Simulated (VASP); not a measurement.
# Sr2FeCl (R-3m) in VASP: relaxation of cell and atoms with PBE

Aim: the relaxation of cell and atoms of Sr2FeCl with PBE.

All numbers are computed with VASP 6.6.1; they aren't measurements. Logs are shortened: lines on timing, memory, paths and dates and some standing lists are left out, and cuts for length are marked.

### 1 The cell of the first run

It takes space group R-3m (No. 166, trigonal). The conventional cell has a = 3.914 Å, b = 3.914 Å, c = 21.032 Å, α = 90.00°, β = 90.00°, γ = 120.00°. Fe (site symmetry -3m) has 6 Sr at 2.63 Å within 3.5 Å. Within 4.2 Å of Cl (site symmetry -3m) lie 6 Sr at 3.12 Å and 6 Cl at 3.91 Å and 6 Fe at 4.17 Å. Sr (site symmetry 3m) has 3 Fe at 2.63 Å and 3 Cl at 3.12 Å and 3 Sr at 3.52 Å within 3.6 Å.

### 2 Relaxation of cell and atoms, PBE, collinear spin, ferrimagnetic start

Input file INCAR:

```
ALGO     = Normal         # electronic algorithm
EDIFF    = 1E-6           # SCF threshold, eV
EDIFFG   = -0.01          # ionic threshold
ENCUT    = 600            # plane-wave cutoff, eV
GGA      = PE             # functional
IBRION   = 2              # ionic algorithm
ISIF     = 3              # what is computed and relaxed
ISMEAR   = -1             # smearing method
ISPIN    = 2              # spin polarisation
LASPH    = T              # aspherical terms in the spheres
LCHARG   = F              # write CHGCAR
LMAXMIX  = 4              # l up to which the mixer works
LORBIT   = 11             # projections on sites
LREAL    = F              # projectors in reciprocal space
LWAVE    = F              # write WAVECAR
MAGMOM   = -4 1 -4 2      # initial moments
NELM     = 150            # most SCF steps
NSW      = 60             # ionic steps
PREC     = Accurate       # precision mode
SIGMA    = 0.1            # smearing width, eV
```

Input file KPOINTS:

```
k-points
0
Gamma
  5 5 5
```

Input file POSCAR:

```
Sr2FeCl
1.0
    1.9567720000      3.3892220000      0.0000000000
   -1.9567720000      3.3892220000      0.0000000000
    0.0000000000     -2.2594820000      7.0105840000
Fe Cl Sr
1 1 2
Direct
    0.5000000000      0.5000000000      0.5000000000
    0.0000000000      0.0000000000      0.0000000000
    0.2308000000      0.2308000000      0.6924000000
    0.7692000000      0.7692000000      0.3076000000
```

Potentials or basis: VASP PAW PBE potentials, release 64 (Fe, Cl, Sr_sv).

The run is started by

```bash
$ cat potpaw_PBE.64/Fe/POTCAR potpaw_PBE.64/Cl/POTCAR potpaw_PBE.64/Sr_sv/POTCAR > POTCAR
$ mpirun -np 1 vasp_std > vasp.out
```

OUTCAR:

```text
EDIFF = 1E-6
   EDIFFG = -0.01
   ENCUT = 600
   GGA = PE
   IBRION = 2
   ISIF = 3
   ISMEAR = -1
   ISPIN = 2
   LASPH = T
   LORBIT = 11
   LREAL = F
   NELM = 150
   NSW = 60
   PREC = Accurate

 ion  position               nearest neighbor table
   1  0.500  0.500  0.500-   3 2.63   4 2.63   3 2.63   3 2.63   4 2.63   4 2.63
   2  0.000  0.000  0.000-   3 3.12   4 3.12   4 3.12   4 3.12   3 3.12   3 3.12
   3  0.231  0.231  0.692-   1 2.63   1 2.63   1 2.63   2 3.12   2 3.12   2 3.12   4 3.52   4 3.52
                             4 3.52   4 4.87   4 4.87   4 4.87
   4  0.769  0.769  0.308-   1 2.63   1 2.63   1 2.63   2 3.12   2 3.12   2 3.12   3 3.52   3 3.52
                             3 3.52   3 4.87   3 4.87   3 4.87

  LATTYP: Found a trigonal (rhomboedric) cell.
 ALAT       =     7.3657014024
 COS(alpha) =     0.8588495626

  Lattice vectors:

 A1 = (   1.9567720000,   1.1297400000,   7.0105840000)
 A2 = (  -1.9567720000,   1.1297400000,   7.0105840000)
 A3 = (   0.0000000000,  -2.2594820000,   7.0105840000)

Analysis of symmetry for initial positions (statically):
=====================================================================
 Subroutine PRICEL returns:
 Original cell was already a primitive cell.

 Routine SETGRP: Setting up the symmetry group for a
 trigonal (rhombohedral) supercell.

 Subroutine GETGRP returns: Found 12 space group operations
 (whereof 12 operations were pure point group operations)
 out of a pool of 12 trial point group operations.

The static configuration has the point symmetry D_3d.

Analysis of symmetry for dynamics (positions and initial velocities):
=====================================================================
 Subroutine PRICEL returns:
 Original cell was already a primitive cell.

 Routine SETGRP: Setting up the symmetry group for a
 trigonal (rhombohedral) supercell.

 Subroutine GETGRP returns: Found 12 space group operations
 (whereof 12 operations were pure point group operations)
 out of a pool of 12 trial point group operations.

The dynamic configuration has the point symmetry D_3d.

Analysis of structural, dynamic, and magnetic symmetry:
=====================================================================
 Subroutine PRICEL returns:
 Original cell was already a primitive cell.

 Routine SETGRP: Setting up the symmetry group for a
 trigonal (rhombohedral) supercell.

 Subroutine GETGRP returns: Found  6 space group operations
 (whereof  6 operations were pure point group operations)
 out of a pool of 12 trial point group operations.

The overall configuration has the point symmetry C_3v.

 Subroutine INISYM returns: Found  6 space group operations
 (whereof  6 operations are pure point group operations),
 and found     1 'primitive' translations

----------------------------------------------------------------------------------------

                                     Primitive cell

  volume of cell :      92.9875

  direct lattice vectors                    reciprocal lattice vectors
     1.956772000  3.389222000  0.000000000     0.255522871  0.147526482  0.047547170
    -1.956772000  3.389222000  0.000000000    -0.255522871  0.147526482  0.047547170
     0.000000000 -2.259482000  7.010584000     0.000000000  0.000000000  0.142641469

  length of vectors
     3.913538351  3.913538351  7.365700709     0.298859054  0.298859054  0.142641469

  position of ions in fractional coordinates (direct lattice)
     0.500000000  0.500000000  0.500000000
     0.000000000  0.000000000  0.000000000
     0.230800000  0.230800000  0.692400000
     0.769200000  0.769200000  0.307600000

  ion indices of the primitive-cell ions
   primitive index   ion index
                 1           1
                 2           2
                 3           3
                 4           4

----------------------------------------------------------------------------------------

 KPOINTS: k-points

Automatic generation of k-mesh.
 Grid dimensions read from file:
 generate k-points for:    5    5    5

 Generating k-lattice:

  Cartesian coordinates                     Fractional coordinates (reciprocal lattice)
     0.051104574  0.029505296  0.009509434     0.200000000 -0.000000000  0.000000000
    -0.051104574  0.029505296  0.009509434    -0.000000000  0.200000000  0.000000000
     0.000000000  0.000000000  0.028528294     0.000000000  0.000000000  0.200000000

  Length of vectors
     0.059771811  0.059771811  0.028528294

  Shift w.r.t. Gamma in fractional coordinates (k-lattice)
     0.000000000  0.000000000  0.000000000

 Subroutine IBZKPT returns following result:
 ===========================================

 Found     19 irreducible k-points:

 Following reciprocal coordinates:
            Coordinates               Weight
  0.000000  0.000000  0.000000      1.000000
  0.200000  0.000000 -0.000000      6.000000
  0.400000  0.000000 -0.000000      6.000000
  0.200000  0.200000 -0.000000      6.000000
  0.400000  0.200000 -0.000000     12.000000
 -0.400000  0.200000  0.000000     12.000000
[... 11 lines left out ...]
  0.000000  0.000000  0.400000      2.000000
  0.200000  0.000000  0.400000      6.000000
   k-points           NKPTS =     19   k-points in BZ     NKDIM =     19   number of bands    NBANDS=     24
   number of dos      NEDOS =    301   number of ions     NIONS =      4
   total plane-waves  NPLWV =  61440
   dimension x,y,z NGX =    32 NGY =   32 NGZ =   60
   dimension x,y,z NGXF=    64 NGYF=   64 NGZF=  120
   ions per type =               1   1   2
   NGX,Y,Z   is equivalent  to a cutoff of  13.59, 13.59, 13.54 a.u.
   NGXF,Y,Z  is equivalent  to a cutoff of  27.19, 27.19, 27.08 a.u.
 SYSTEM =  unknown system
   PREC   = accura    normal or accurate (medium, high low for compatibility)
   ISTART =      0    job   : 0-new  1-cont  2-samecut
   ICHARG =      2    charge: 1-file 2-atom 10-const
   ISPIN  =      2    spin polarized calculation?
   LNONCOLLINEAR =      F non collinear calculations
   LSORBIT =      F    spin-orbit coupling
   LASPH  =      T    aspherical Exc in radial PAW
   ENCUT  =  600.0 eV  44.10 Ry    6.64 a.u.   7.82  7.82 14.71*2*pi/ulx,y,z
   NELM   =    150;   NELMIN=  2; NELMDL= -5     # of ELM steps
   EDIFF  = 0.1E-05   stopping-criterion for ELM
   LREAL  =      F    real-space projection
   EDIFFG = -.1E-01   stopping-criterion for IOM
   NSW    =     60    number of steps for IOM
   IBRION =      2    ionic relax: 0-MD 1-quasi-New 2-CG
   NFREE  =      1    steps in history (QN), initial steepest desc. (CG)
   ISIF   =      3    stress and relaxation
   ISYM   =      2    0-nonsym 1-usesym 2-fastsym
   POTIM  = 0.5000    time-step for ionic-motion
   TEBEG  =    0.0;   TEEND  =   0.0 temperature during run
   PSTRESS=    0.0 pullay stress
   NELECT =      35.0000    total number of electrons
   NUPDOWN=      -1.0000    fix difference up-down
   EMIN   =  10.00;   EMAX   =-10.00  energy-range for DOS
   EFERMI =   0.00;   METHOD = LEGACY
   ISMEAR =    -1;   SIGMA  =   0.10  broadening in eV -4-tet -1-fermi 0-gaus
   EFERMI_NEDOS =   21; number of points for ismear=-14 and -15
   IALGO  =     38    algorithm
   IMIX   =      4    mixing-type and parameters
     AMIX     =   0.40;   BMIX     =  1.00
     AMIX_MAG =   1.60;   BMIX_MAG =  1.00
  volume/ion in A,a.u.               =      23.25       156.88
  Fermi-wavevector in a.u.,A,eV,Ry     =   1.182014  2.233683 19.009483  1.397158
  Thomas-Fermi vector in A             =   2.318277
   LORBIT       =     11    0 simple, 1 ext, 2 COOP (PROOUT), +10 PAW based schemes
   GGA     = PE    functional components
   LHFCALC =     F    Hartree Fock is set to
   AEXX    =    0.0000 exact exchange contribution
   IVDW    =     0    specifies the selected vdW correction
   LEPSILON=     F    determine dielectric tensor
   LRPA    =     F    only Hartree local field effects (RPA)
 conjugate gradient relaxation of ions
 spin polarized calculation
  energy-cutoff  :      600.00
  volume of cell :       92.99
 maximum number of plane-waves:      3131
   NGX = 15   NGY = 15   NGZ = 29

--------------------------------------- Ionic step        1  -------------------------------------------

 number of electron      35.0000005 magnetization      -1.5491267

 Free energy of the ion-electron system (eV)
  ---------------------------------------------------
  ext. energy  EPLUGINS =         0.00000000
  ---------------------------------------------------
  free energy    TOTEN  =       -12.96248469 eV

  energy without entropy =      -12.83130723  energy(sigma->0) =      -12.89689596

 E-fermi :   4.2540     XC(G=0):  -9.6757

 val. band max:        4.2272787635   @ k =   0.2000   0.0000  -0.0000
 cond. band min:       4.2577491323   @ k =   0.4000   0.4000  -0.0000
 fundamental gap:      0.0304703688
 Fermi energy:         4.2539787711

 spin component 1

 k-point     1 :       0.0000    0.0000    0.0000
  band No.  band energies     occupation
      1     -30.8219      1.00000
      2     -30.7214      1.00000
      3     -13.6606      1.00000
      4     -12.8740      1.00000
      5     -12.8739      1.00000
      6     -12.7021      1.00000
[... 502 lines left out ...]
     23       8.4745      0.00000
     24       8.7115      0.00000
 Fermi energy:         4.2539787711

 spin component 2

 k-point     1 :       0.0000    0.0000    0.0000
  band No.  band energies     occupation
      1     -30.8053      1.00000
      2     -30.7063      1.00000
      3     -13.6312      1.00000
      4     -12.8638      1.00000
      5     -12.8638      1.00000
      6     -12.6886      1.00000
[... 609 lines left out ...]
  FREE ENERGIE OF THE ION-ELECTRON SYSTEM (eV)
  ---------------------------------------------------
  free  energy   TOTEN  =       -14.8261235218 eV

  energy  without entropy=      -14.6306979494  energy(sigma->0) =      -14.72841074

[... ionic steps 4 to 24 ...]

--------------------------------------- Ionic step       25  -------------------------------------------

 number of electron      34.9999999 magnetization      -2.1120154

------------------------ aborting loop because EDIFF is reached ----------------------------------------
[... 71 lines left out ...]
--------------------------------------- Ionic step       27  -------------------------------------------

 number of electron      34.9999999 magnetization      -2.1125968

 Free energy of the ion-electron system (eV)
  ---------------------------------------------------
  ext. energy  EPLUGINS =         0.00000000
  ---------------------------------------------------
  free energy    TOTEN  =       -15.04764982 eV

  energy without entropy =      -14.86372515  energy(sigma->0) =      -14.95568748

 E-fermi :   3.1146     XC(G=0):  -8.6263

 val. band max:        3.1135728213   @ k =  -0.4000   0.2000   0.2000
 cond. band min:       3.1161372891   @ k =   0.4000   0.4000  -0.0000
 fundamental gap:      0.0025644678
 Fermi energy:         3.1146063825

 spin component 1

 k-point     1 :       0.0000    0.0000    0.0000
  band No.  band energies     occupation
      1     -32.8450      1.00000
      2     -32.8409      1.00000
      3     -15.1970      1.00000
      4     -14.8619      1.00000
      5     -14.7893      1.00000
      6     -14.7893      1.00000
[... 502 lines left out ...]
     23       5.8522      0.00000
     24       6.1812      0.00000
 Fermi energy:         3.1146063825

 spin component 2

 k-point     1 :       0.0000    0.0000    0.0000
  band No.  band energies     occupation
      1     -32.7966      1.00000
      2     -32.7926      1.00000
      3     -15.1442      1.00000
      4     -14.7978      1.00000
      5     -14.7298      1.00000
      6     -14.7298      1.00000
[... 533 lines left out ...]
  FREE ENERGIE OF THE ION-ELECTRON SYSTEM (eV)
  ---------------------------------------------------
  free  energy   TOTEN  =       -15.0476498177 eV

  energy  without entropy=      -14.8637251476  energy(sigma->0) =      -14.95568748

 reached required accuracy - stopping structural energy minimisation

 total charge

# of ion       s       p       d       tot
------------------------------------------
    1        0.496   0.136   6.204   6.836
    2        1.595   3.545   0.000   5.141
    3        2.040   5.736   0.222   7.999
    4        2.040   5.736   0.222   7.999
--------------------------------------------------
tot          6.171  15.154   6.649  27.974

 magnetization (x)

# of ion       s       p       d       tot
------------------------------------------
    1       -0.055   0.017  -2.622  -2.660
    2        0.001   0.005   0.000   0.006
    3        0.007   0.010   0.056   0.073
    4        0.007   0.010   0.056   0.073
--------------------------------------------------
tot         -0.039   0.042  -2.511  -2.509
```

It took 38 min on 1 thread of Intel Xeon 6975P-C (Granite Rapids), shared host; peak memory 0.36 GiB.

What came out:

* Free energy: -15.0476 eV
* Relaxed volume: 30.63 Å³/atom
* Relaxed cell: a = 4.128 Å, b = 4.128 Å, c = 8.637 Å, α = 103.83°, β = 103.83°, γ = 60.00°
* Space group after relaxing (to 0.1 Å): R-3m (No. 166)
* Energy gained by relaxing: 521.3 meV/atom
* Ionic steps: 27
* Pressure after relaxing: 0.0 GPa
* Largest force after relaxing: 0.006 eV/Å
* Net moment: -2.11 μB per cell
* Site moments: Fe -2.66; Cl +0.01; Sr +0.07 μB
* Valence electrons inside the program's atomic spheres: Fe 6.84; Cl 5.14; Sr 8.00

Forces in eV/Å, atoms in the order of the input:
```
Fe   0.000  0.000  0.000
Cl   0.000  0.000  0.000
Sr   0.000  0.000 -0.006
Sr   0.000  0.000  0.006
```

The path:
| step | energy change (eV) | largest force (eV/Å) | pressure (GPa) | volume (Å³) |
| --- | --- | --- | --- | --- |
| 1 | 0.0000 | 3.0622 | 15.60 | 92.99 |
| 2 | -1.8462 | 0.9024 | 0.44 | 126.90 |
| 3 | -1.8636 | 0.4600 | -1.58 | 138.93 |
| 4 | -1.8807 | 0.6401 | -0.78 | 133.55 |
| 5 | -1.8800 | 0.6734 | -0.61 | 132.64 |
| 6 | -1.9512 | 0.5438 | -0.51 | 130.52 |
| 7 | -2.0593 | 0.2335 | -0.23 | 125.64 |
| 8 | -2.0081 | 0.3676 | 1.32 | 115.70 |
| 9 | -2.0846 | 0.0020 | 0.11 | 122.10 |
| 10 | -2.0845 | 0.0140 | 0.09 | 121.89 |
| 11 | -2.0851 | 0.0134 | 0.05 | 122.40 |
| 12 | -2.0851 | 0.0136 | 0.11 | 122.52 |
| 13 | -2.0851 | 0.0123 | -0.03 | 122.76 |
| 14 | -2.0851 | 0.0121 | -0.05 | 122.70 |
| 15 | -2.0851 | 0.0121 | -0.07 | 122.61 |
| 16 | -2.0851 | 0.0123 | -0.03 | 122.57 |
| 17 | -2.0851 | 0.0126 | -0.02 | 122.55 |
| 18 | -2.0851 | 0.0125 | -0.04 | 122.54 |
| 19 | -2.0851 | 0.0058 | 0.07 | 122.26 |
| 20 | -2.0851 | 0.0100 | 0.12 | 122.40 |
| 21 | -2.0851 | 0.0119 | 0.07 | 122.49 |
| 22 | -2.0851 | 0.0125 | 0.07 | 122.51 |
| 23 | -2.0851 | 0.0127 | 0.08 | 122.53 |
| 24 | -2.0851 | 0.0128 | 0.05 | 122.53 |
| 25 | -2.0851 | 0.0128 | 0.04 | 122.53 |
| 26 | -2.0851 | 0.0129 | 0.03 | 122.54 |
| 27 | -2.0852 | 0.0058 | 0.01 | 122.52 |

Final structure:
```cif
data_structure
_symmetry_space_group_name_H-M 'P 1'
_symmetry_Int_Tables_number 1
_cell_length_a 4.1282
_cell_length_b 4.1282
_cell_length_c 8.6366
_cell_angle_alpha 103.827
_cell_angle_beta 103.827
_cell_angle_gamma 60.000
_cell_volume 122.52
loop_
_atom_site_label
_atom_site_type_symbol
_atom_site_fract_x
_atom_site_fract_y
_atom_site_fract_z
_atom_site_occupancy
Fe1 Fe 0.50000 0.50000 0.50000 1
Cl1 Cl 0.00000 0.00000 0.00000 1
Sr1 Sr 0.24610 0.24610 0.73830 1
Sr2 Sr 0.75390 0.75390 0.26170 1
```

Caveat: the k points lie up to 0.36 Å⁻¹ apart in the final cell; the volume moved by over 15 % at a fixed basis, so the end points are rough; a cell with one magnetic atom can't hold antiferromagnetic order, which such compounds often take.
